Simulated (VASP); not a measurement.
# AlNi3 (Pm-3m) in VASP: a series of runs

AlNi3 is run at these levels: PBE; tasks: single point.

Program: VASP 6.6.1. These are calculated values, not measurements. Logs are shortened: lines on timing, memory, paths and dates and some standing lists are left out, and cuts for length are marked.

**1. The cell of the first run**

The structure is cubic, space group Pm-3m (No. 221). Conventional cell: a = 3.600 Å, b = 3.600 Å, c = 3.600 Å, α = 90.00°, β = 90.00°, γ = 90.00°. Al (site symmetry m-3m) has 12 Ni at 2.55 Å within 3.4 Å. Ni (site symmetry 4/mmm) has 4 Al at 2.55 Å and 8 Ni at 2.55 Å within 3.4 Å.

**2. Single point, PBE, collinear spin**

INCAR

```
SYSTEM = AlNi3
PREC     = Accurate       ! precision mode
ENCUT    = 600            ! plane-wave cutoff, eV
EDIFF    = 1E-6           ! SCF threshold, eV
ISMEAR   = -1             ! smearing method
SIGMA    = 0.1            ! smearing width, eV
LREAL    = .False.        ! projectors in reciprocal space
LASPH    = .True.         ! aspherical terms in the spheres
NELM     = 200            ! most SCF steps
ALGO     = Normal         ! electronic algorithm
ISIF     = 2              ! what is computed and relaxed
LWAVE    = .False.        ! write WAVECAR
LCHARG   = .True.         ! write CHGCAR
ISPIN    = 2              ! spin polarisation
MAGMOM   = 0 0.1 0.1 0.1  ! initial moments
LORBIT   = 11             ! projections on sites
LMAXMIX  = 4              ! l up to which the mixer works
GGA      = PE             ! functional
LELF     = .True.         ! ELF
LVHAR    = .True.       
NBANDS   = 28             ! bands
GGA_COMPAT= .False.
```

KPOINTS

```
Automatic mesh
0
Gamma
  8 8 8
  0 0 0
```

POSCAR

```
AlNi3
1.0
    3.6000000000      0.0000000000      0.0000000000
    0.0000000000      3.6000000000      0.0000000000
    0.0000000000      0.0000000000      3.6000000000
Al Ni
1 3
Direct
    0.0000000000      0.0000000000      0.0000000000
    0.5000000000      0.5000000000      0.0000000000
    0.5000000000      0.0000000000      0.5000000000
    0.0000000000      0.5000000000      0.5000000000
```

Potentials or basis: VASP PAW PBE potentials, release 64 (Al, Ni).

Started as:

```console
$ cat potpaw_PBE.64/Al/POTCAR potpaw_PBE.64/Ni/POTCAR > POTCAR
$ mpirun -np 1 vasp_std > vasp.out
```

OUTCAR:

```text
SYSTEM = AlNi3
   PREC = Accurate
   ENCUT = 600
   EDIFF = 1E-6
   ISMEAR = -1
   LREAL = .False.
   LASPH = .True.
   NELM = 200
   ISIF = 2
   ISPIN = 2
   LORBIT = 11
   GGA = PE

 ion  position               nearest neighbor table
   1  0.000  0.000  0.000-   2 2.55   3 2.55   4 2.55   3 2.55   4 2.55   2 2.55   4 2.55   4 2.55
                             2 2.55   3 2.55   3 2.55   2 2.55
   2  0.500  0.500  0.000-   1 2.55   3 2.55   4 2.55   3 2.55   4 2.55   1 2.55   3 2.55   3 2.55
                             1 2.55   4 2.55   4 2.55   1 2.55
   3  0.500  0.000  0.500-   1 2.55   2 2.55   4 2.55   1 2.55   2 2.55   2 2.55   4 2.55   2 2.55
                             1 2.55   4 2.55   1 2.55   4 2.55
   4  0.000  0.500  0.500-   1 2.55   2 2.55   3 2.55   1 2.55   2 2.55   1 2.55   3 2.55   1 2.55
                             2 2.55   3 2.55   2 2.55   3 2.55

  LATTYP: Found a simple cubic cell.
 ALAT       =     3.6000000000

  Lattice vectors:

 A1 = (   3.6000000000,   0.0000000000,   0.0000000000)
 A2 = (   0.0000000000,   3.6000000000,   0.0000000000)
 A3 = (   0.0000000000,   0.0000000000,   3.6000000000)

Analysis of symmetry for initial positions (statically):
=====================================================================
 Subroutine PRICEL returns:
 Original cell was already a primitive cell.

 Routine SETGRP: Setting up the symmetry group for a
 simple cubic supercell.

 Subroutine GETGRP returns: Found 48 space group operations
 (whereof 48 operations were pure point group operations)
 out of a pool of 48 trial point group operations.

The static configuration has the point symmetry O_h .

Analysis of symmetry for dynamics (positions and initial velocities):
=====================================================================
 Subroutine PRICEL returns:
 Original cell was already a primitive cell.

 Routine SETGRP: Setting up the symmetry group for a
 simple cubic supercell.

 Subroutine GETGRP returns: Found 48 space group operations
 (whereof 48 operations were pure point group operations)
 out of a pool of 48 trial point group operations.

The dynamic configuration has the point symmetry O_h .

Analysis of structural, dynamic, and magnetic symmetry:
=====================================================================
 Subroutine PRICEL returns:
 Original cell was already a primitive cell.

 Routine SETGRP: Setting up the symmetry group for a
 simple cubic supercell.

 Subroutine GETGRP returns: Found 48 space group operations
 (whereof 48 operations were pure point group operations)
 out of a pool of 48 trial point group operations.

The overall configuration has the point symmetry O_h .

 Subroutine INISYM returns: Found 48 space group operations
 (whereof 48 operations are pure point group operations),
 and found     1 'primitive' translations

----------------------------------------------------------------------------------------

                                     Primitive cell

  volume of cell :      46.6560

  direct lattice vectors                    reciprocal lattice vectors
     3.600000000  0.000000000  0.000000000     0.277777778  0.000000000  0.000000000
     0.000000000  3.600000000  0.000000000     0.000000000  0.277777778  0.000000000
     0.000000000  0.000000000  3.600000000     0.000000000  0.000000000  0.277777778

  length of vectors
     3.600000000  3.600000000  3.600000000     0.277777778  0.277777778  0.277777778

  position of ions in fractional coordinates (direct lattice)
     0.000000000  0.000000000  0.000000000
     0.500000000  0.500000000  0.000000000
     0.500000000  0.000000000  0.500000000
     0.000000000  0.500000000  0.500000000

  ion indices of the primitive-cell ions
   primitive index   ion index
                 1           1
                 2           2
                 3           3
                 4           4

----------------------------------------------------------------------------------------

 KPOINTS: Automatic mesh

Automatic generation of k-mesh.
 Grid dimensions read from file:
 generate k-points for:    8    8    8

 Generating k-lattice:

  Cartesian coordinates                     Fractional coordinates (reciprocal lattice)
     0.034722222  0.000000000  0.000000000     0.125000000  0.000000000  0.000000000
     0.000000000  0.034722222  0.000000000     0.000000000  0.125000000  0.000000000
     0.000000000  0.000000000  0.034722222     0.000000000  0.000000000  0.125000000

  Length of vectors
     0.034722222  0.034722222  0.034722222

  Shift w.r.t. Gamma in fractional coordinates (k-lattice)
     0.000000000  0.000000000  0.000000000

 Subroutine IBZKPT returns following result:
 ===========================================

 Found     35 irreducible k-points:

 Following reciprocal coordinates:
            Coordinates               Weight
  0.000000  0.000000  0.000000      1.000000
  0.125000  0.000000  0.000000      6.000000
  0.250000  0.000000  0.000000      6.000000
  0.375000  0.000000  0.000000      6.000000
  0.500000  0.000000  0.000000      3.000000
  0.125000  0.125000  0.000000     12.000000
[... 16 lines left out ...]
  0.375000  0.375000  0.125000     24.000000
  0.500000  0.375000  0.125000     24.000000
 [... further k-points ...]
   k-points           NKPTS =     35   k-points in BZ     NKDIM =     35   number of bands    NBANDS=     28
   number of dos      NEDOS =    301   number of ions     NIONS =      4
   total plane-waves  NPLWV =  27000
   dimension x,y,z NGX =    30 NGY =   30 NGZ =   30
   dimension x,y,z NGXF=    60 NGYF=   60 NGZF=   60
   ions per type =               1   3
   NGX,Y,Z   is equivalent  to a cutoff of  13.85, 13.85, 13.85 a.u.
   NGXF,Y,Z  is equivalent  to a cutoff of  27.71, 27.71, 27.71 a.u.
 SYSTEM =  AlNi3
   PREC   = accura    normal or accurate (medium, high low for compatibility)
   ISTART =      0    job   : 0-new  1-cont  2-samecut
   ICHARG =      2    charge: 1-file 2-atom 10-const
   ISPIN  =      2    spin polarized calculation?
   LNONCOLLINEAR =      F non collinear calculations
   LSORBIT =      F    spin-orbit coupling
   LASPH  =      T    aspherical Exc in radial PAW
   ENCUT  =  600.0 eV  44.10 Ry    6.64 a.u.   7.19  7.19  7.19*2*pi/ulx,y,z
   NELM   =    200;   NELMIN=  2; NELMDL= -5     # of ELM steps
   EDIFF  = 0.1E-05   stopping-criterion for ELM
   LREAL  =      F    real-space projection
   EDIFFG = 0.1E-04   stopping-criterion for IOM
   NSW    =      0    number of steps for IOM
   IBRION =     -1    ionic relax: 0-MD 1-quasi-New 2-CG
   NFREE  =      0    steps in history (QN), initial steepest desc. (CG)
   ISIF   =      2    stress and relaxation
   ISYM   =      2    0-nonsym 1-usesym 2-fastsym
   POTIM  = 0.5000    time-step for ionic-motion
   TEBEG  =    0.0;   TEEND  =   0.0 temperature during run
   PSTRESS=    0.0 pullay stress
   NELECT =      33.0000    total number of electrons
   NUPDOWN=      -1.0000    fix difference up-down
   EMIN   =  10.00;   EMAX   =-10.00  energy-range for DOS
   EFERMI =   0.00;   METHOD = LEGACY
   ISMEAR =    -1;   SIGMA  =   0.10  broadening in eV -4-tet -1-fermi 0-gaus
   EFERMI_NEDOS =   21; number of points for ismear=-14 and -15
   IALGO  =     38    algorithm
   IMIX   =      4    mixing-type and parameters
     AMIX     =   0.40;   BMIX     =  1.00
     AMIX_MAG =   1.60;   BMIX_MAG =  1.00
  volume/ion in A,a.u.               =      11.66        78.71
  Fermi-wavevector in a.u.,A,eV,Ry     =   1.458625  2.756402 28.947576  2.127587
  Thomas-Fermi vector in A             =   2.575287
   LORBIT       =     11    0 simple, 1 ext, 2 COOP (PROOUT), +10 PAW based schemes
   GGA     = PE    functional components
   LHFCALC =     F    Hartree Fock is set to
   AEXX    =    0.0000 exact exchange contribution
   IVDW    =     0    specifies the selected vdW correction
   LEPSILON=     F    determine dielectric tensor
   LRPA    =     F    only Hartree local field effects (RPA)
 spin polarized calculation
  energy-cutoff  :      600.00
  volume of cell :       46.66
 maximum number of plane-waves:      1596
 NGX is ok and might be reduce to    30

 number of electron      33.0000047 magnetization       0.0761367

 Free energy of the ion-electron system (eV)
  ---------------------------------------------------
  ext. energy  EPLUGINS =         0.00000000
  ---------------------------------------------------
  free energy    TOTEN  =       -21.93859351 eV

  energy without entropy =      -21.78832626  energy(sigma->0) =      -21.86345989

 E-fermi :   9.0530     XC(G=0): -12.5062

 val. band max:        9.0433185248   @ k =   0.2500   0.1250   0.0000
 cond. band min:       9.0651114169   @ k =   0.2500   0.2500   0.2500
 fundamental gap:      0.0217928920
 Fermi energy:         9.0529809988

 spin component 1

 k-point     1 :       0.0000    0.0000    0.0000
  band No.  band energies     occupation
      1      -0.6809      1.00000
      2       4.9931      1.00000
      3       5.6647      1.00000
      4       5.6647      1.00000
      5       6.0593      1.00000
      6       6.0593      1.00000
[... 733 lines left out ...]
     27      23.5872      0.00000
     28      23.7770      0.00000

 [... further k-points ...]

 spin component 2

 k-point     1 :       0.0000    0.0000    0.0000
  band No.  band energies     occupation
      1      -0.6837      1.00000
      2       5.0023      1.00000
      3       5.6815      1.00000
      4       5.6815      1.00000
      5       6.0895      1.00000
      6       6.0895      1.00000
[... 733 lines left out ...]
     27      23.5852      0.00000
     28      23.7799      0.00000

 [... further k-points ...]

------------------------ aborting loop because EDIFF is reached ----------------------------------------

  FORCE on cell =-STRESS in cart. coord.  units (eV):
  Direction    XX          YY          ZZ          XY          YZ          ZX
  --------------------------------------------------------------------------------------
  -------------------------------------------------------------------------------------
  Total       -1.3392314     -1.3392314     -1.3392314     -0.0000000      0.0000000     -0.0000000
  in kB      -45.9895002    -45.9895002    -45.9895002     -0.0000000      0.0000000     -0.0000000
  external PRESSURE =     -45.9895002 kB  Pullay stress =       0.0000000 kB

 VOLUME and BASIS-vectors are now :
 -----------------------------------------------------------------------------
  energy-cutoff  :      600.00
  volume of cell :       46.66
      direct lattice vectors                 reciprocal lattice vectors
     3.600000000  0.000000000  0.000000000     0.277777778  0.000000000  0.000000000
     0.000000000  3.600000000  0.000000000     0.000000000  0.277777778  0.000000000
     0.000000000  0.000000000  3.600000000     0.000000000  0.000000000  0.277777778

 POSITION                                       TOTAL-FORCE (eV/Angst)
 -----------------------------------------------------------------------------------
      0.00000      0.00000      0.00000         0.000000      0.000000      0.000000
      1.80000      1.80000      0.00000         0.000000      0.000000      0.000000
      1.80000      0.00000      1.80000         0.000000      0.000000      0.000000
      0.00000      1.80000      1.80000         0.000000      0.000000      0.000000
 -----------------------------------------------------------------------------------
    total drift:                                0.000000      0.000000     -0.000000

  FREE ENERGIE OF THE ION-ELECTRON SYSTEM (eV)
  ---------------------------------------------------
  free  energy   TOTEN  =       -21.9385935149 eV

  energy  without entropy=      -21.7883262604  energy(sigma->0) =      -21.86345989

 total charge

# of ion       s       p       d       tot
------------------------------------------
    1        0.405   0.379   0.000   0.784
    2        0.478   0.486   8.369   9.333
    3        0.478   0.486   8.369   9.333
    4        0.478   0.486   8.369   9.333
--------------------------------------------------
tot          1.840   1.836  25.106  28.782

 magnetization (x)

# of ion       s       p       d       tot
------------------------------------------
    1       -0.000  -0.001   0.000  -0.001
    2       -0.000  -0.001   0.030   0.028
    3       -0.000  -0.001   0.030   0.028
    4       -0.000  -0.001   0.030   0.028
--------------------------------------------------
tot         -0.001  -0.003   0.089   0.084
```

It took 94 s on 1 thread of Intel Xeon 8481C, shared host; peak memory 0.24 GiB.

Results:

```yaml
Free_energy: -21.9386 eV
Pressure: -4.6 GPa
Net_moment: 0.08 μB per cell
Site_moments: Al -0.00; Ni +0.03 μB
Valence_electrons_inside_the_program's_atomic_spheres: Al 0.78; Ni 9.33
```

Levels at points of the mesh, in eV from the Fermi level:
Spin up:
```csv
k point,band 14,band 15,band 16,band 17,band 18,band 19,band 20,band 21
"(0.00, 0.00, 0.00)",0.11,0.11,0.11,0.86,0.86,0.86,6.41,6.41
"(0.50, 0.00, 0.00)",-1.02,-0.88,-0.39,0.11,5.35,5.35,5.51,5.51
"(0.50, 0.50, 0.00)",-1.08,-0.83,-0.75,-0.48,0.92,0.92,7.89,8.03
"(0.50, 0.50, 0.50)",-0.93,-0.93,-0.10,-0.08,-0.08,-0.08,3.20,3.95
```
Spin down:
| k point | band 15 | band 16 | band 17 | band 18 | band 19 | band 20 |
| --- | --- | --- | --- | --- | --- | --- |
| (0.00, 0.00, 0.00) | 0.16 | 0.16 | 0.86 | 0.86 | 0.86 | 6.42 |
| (0.50, 0.00, 0.00) | -0.86 | -0.37 | 0.16 | 5.36 | 5.36 | 5.52 |
| (0.50, 0.50, 0.00) | -0.81 | -0.71 | -0.46 | 0.95 | 0.95 | 7.89 |
| (0.50, 0.50, 0.50) | -0.91 | -0.10 | -0.04 | -0.04 | -0.04 | 3.21 |

Caveat: the cell stands under tension.

(Continued in part 2 of 2.)
